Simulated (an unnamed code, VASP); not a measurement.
# TaSi2: VASP beside the unnamed code

The input INCAR:

```
PREC = Accurate ; ENCUT = 500
EDIFF = 1E-6 ; ISMEAR = 0
SIGMA = 0.15 ; LREAL = False
LASPH = True ; NELM = 120
ALGO = Normal ; ISIF = 2
LWAVE = False ; LCHARG = True
GGA = PE ; LELF = True
LVHAR = True ; NBANDS = 38
GGA_COMPAT = False
```

KPOINTS

```
Automatic mesh
0
Gamma
  12 12 6
```

Contents of POSCAR:

```
TaSi2
1.0
    4.8057072896      0.0000000000      0.0000000000
   -2.4028536448      4.1618645960      0.0000000000
    0.0000000000      0.0000000000      6.5973471102
Ta Si
3 6
Direct
    0.5180207689      0.0360415378      0.5000000000
    0.5180207689      0.4819792311      0.8333333333
   -0.0360415378      0.4819792311      0.1666666667
    0.1720418416      0.3440836831      0.5000000000
    0.8541997496      0.1458002504      0.8333333333
    0.6559163169      0.8279581584      0.1666666667
    0.8541997496      0.7083994991      0.5000000000
    0.1720418416      0.8279581584      0.8333333333
    0.2916005009      0.1458002504      0.1666666667
```

Input for the unnamed code:

```yaml
crystal:
  lattice:
    - [4.8057072896, 0.0, 0.0]
    - [-2.4028536448, 4.161864596, 0.0]
    - [0.0, 0.0, 6.5973471102]
  atoms:
    - { symbol: Ta, position: [0.5180207689, 0.0360415378, 0.5] }
    - { symbol: Ta, position: [0.5180207689, 0.4819792311, 0.8333333333] }
    - { symbol: Ta, position: [-0.0360415378, 0.4819792311, 0.1666666667] }
    - { symbol: Si, position: [0.1720418416, 0.3440836831, 0.5] }
    - { symbol: Si, position: [0.8541997496, 0.1458002504, 0.8333333333] }
    - { symbol: Si, position: [0.6559163169, 0.8279581584, 0.1666666667] }
    - { symbol: Si, position: [0.8541997496, 0.7083994991, 0.5] }
    - { symbol: Si, position: [0.1720418416, 0.8279581584, 0.8333333333] }
    - { symbol: Si, position: [0.2916005009, 0.1458002504, 0.1666666667] }
basis:
  ecutwfc: 420
kpoints:
  mp_grid: { grid: [12, 12, 6] }
hamiltonian:
  xc: pbe
scf:
  occupations: { method: gaussian, width: 0.15 }
output:
  forces: true
  stress: true
  eigenvalues: true
```

Change from the starting cell: mode 4 (105.5 1/cm) frozen in, largest displacement +0.150 Å.

Alike in both runs: task single point; functional PBE; k mesh 12 × 12 × 6; occupations gaussian, width 0.15 eV; no spin polarisation.

```csv
,VASP,unnamed code
version,VASP 6.6.1,unnamed code
potentials or method,"VASP PAW PBE potentials, release 64 (Ta_pv, Si)","scalar-relativistic, plane waves, PAW"
plane-wave cutoff (eV),500,420
valence electrons in the cell,57,63
```

```tsv
	VASP	unnamed code	unnamed code less VASP
gap on the k mesh at the Fermi level (eV)	none	none	-
pressure (GPa)	0.6	0.5	-0.09
traceless stress, the component that is largest in VASP (GPa)	0.11	0.10	-0.010
rms of the force components (eV/Å)	0.388	0.388	+0.0002
```

Atom by atom the forces differ by 0.002 eV/Å (rms over components). A gap of «none» marks a metal or a gap that the smearing closes. VASP's potentials hold 57 valence electrons a cell and the unnamed code's 63, so a difference there can come from the potentials and not from the codes.

Neither program's run includes spin-orbit coupling.

Run times:

- unnamed code: 38 s of wall time on 2 threads of an Intel Xeon at 2.5 GHz (Skylake/Cascade Lake), started by `dft run input.yaml --threads 2 --pin off --max-ram 5120MiB --backend cpu --events-out ev --progress --plain --runs-dir out`.

Each run was timed once on a host shared with other jobs, which can slow it. A run may also have computed things that aren't shown. The unnamed code was a development build. These times show the scale of the cost.
